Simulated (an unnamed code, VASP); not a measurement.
**Two plane-wave programs on MgTl2O2**

File INCAR:

```
ALGO     = Normal         # electronic algorithm
EDIFF    = 1E-6           # SCF threshold, eV
ENCUT    = 520            # plane-wave cutoff, eV
GGA      = PE             # functional
ISIF     = 2              # what is computed and relaxed
ISMEAR   = 0              # smearing method
LASPH    = True           # aspherical terms in the spheres
LCHARG   = False          # write CHGCAR
LREAL    = False          # projectors in reciprocal space
LWAVE    = False          # write WAVECAR
NBANDS   = 28             # bands
NELM     = 100            # most SCF steps
PREC     = Accurate       # precision mode
SIGMA    = 0.1            # smearing width, eV
```

KPOINTS

```
k-points
0
Gamma
  6 6 4
```

Contents of POSCAR:

```
MgTl2O2
1.0
    4.2946453795      0.0000000000      0.0000000000
   -2.1473226898      3.7192719990      0.0000000000
    0.0000000000      0.0000000000      5.8765648312
Mg Tl O
1 2 2
Direct
    0.0000000000      0.0000000000      0.0000000000
    0.3333333333      0.6666666667      0.7663000000
    0.6666666667      0.3333333333      0.2337000000
    0.3333333333      0.6666666667      0.5744000000
    0.6666666667      0.3333333333      0.4256000000
```

Input for the unnamed code:

```yaml
crystal:
  lattice:
    - [4.2946453795, 0.0, 0.0]
    - [-2.1473226898, 3.719271999, 0.0]
    - [0.0, 0.0, 5.8765648312]
  atoms:
    - { symbol: Mg, position: [0.0, 0.0, 0.0] }
    - { symbol: Tl, position: [0.3333333333, 0.6666666667, 0.7663] }
    - { symbol: Tl, position: [0.6666666667, 0.3333333333, 0.2337] }
    - { symbol: O, position: [0.3333333333, 0.6666666667, 0.5744] }
    - { symbol: O, position: [0.6666666667, 0.3333333333, 0.4256] }
basis:
  ecutwfc: 420
kpoints:
  mp_grid: { grid: [6, 6, 4] }
hamiltonian:
  xc: pbe
scf:
  occupations: { method: gaussian, width: 0.1 }
  lower_state_search: "off"
output:
  forces: true
  stress: true
  eigenvalues: true
```

Alike in both runs: task single point; functional PBE; k mesh 6 × 6 × 4; occupations gaussian, width 0.1 eV; no spin polarisation.

|  | VASP | unnamed code |
| --- | --- | --- |
| version | VASP 6.6.1 | unnamed code |
| potentials or method | VASP PAW PBE potentials, release 64 (Mg, Tl_d, O) | scalar-relativistic, plane waves, PAW |
| plane-wave cutoff (eV) | 520 | 420 |
| valence electrons in the cell | 40 | 48 |

VASP gave:

```
gap on the k mesh at the Fermi level (eV) : none
rms of the force components (eV/Å)        : 104.255
```

Question: Which values does the unnamed code return?

Answer: gap on the k mesh at the Fermi level (eV): none; rms of the force components (eV/Å): 103.593.

Atom by atom the forces differ by 0.668 eV/Å (rms over components). A gap of «none» marks a metal or a gap that the smearing closes. VASP's potentials hold 40 valence electrons a cell and the unnamed code's 48, so a difference there can come from the potentials and not from the codes.

Spin-orbit coupling is off throughout.

Run times:

|  | unnamed code | VASP |
| --- | --- | --- |
| wall time | 5 s | not given |
| run on | 1 thread | 1 core |
| processor | Arm Neoverse V1 | virtual AMD Turin |
| launch command | `dft run input.yaml --threads 1 --pin off --max-ram 2560MiB --backend cpu --events-out ev --progress --plain --runs-dir out` | `mpirun -np 1 vasp_std > vasp.out` |

Each time is that of a single run on a shared host, so it is rough. A time includes anything else that the run computed. The unnamed code was a development build. These times show the scale of the cost.
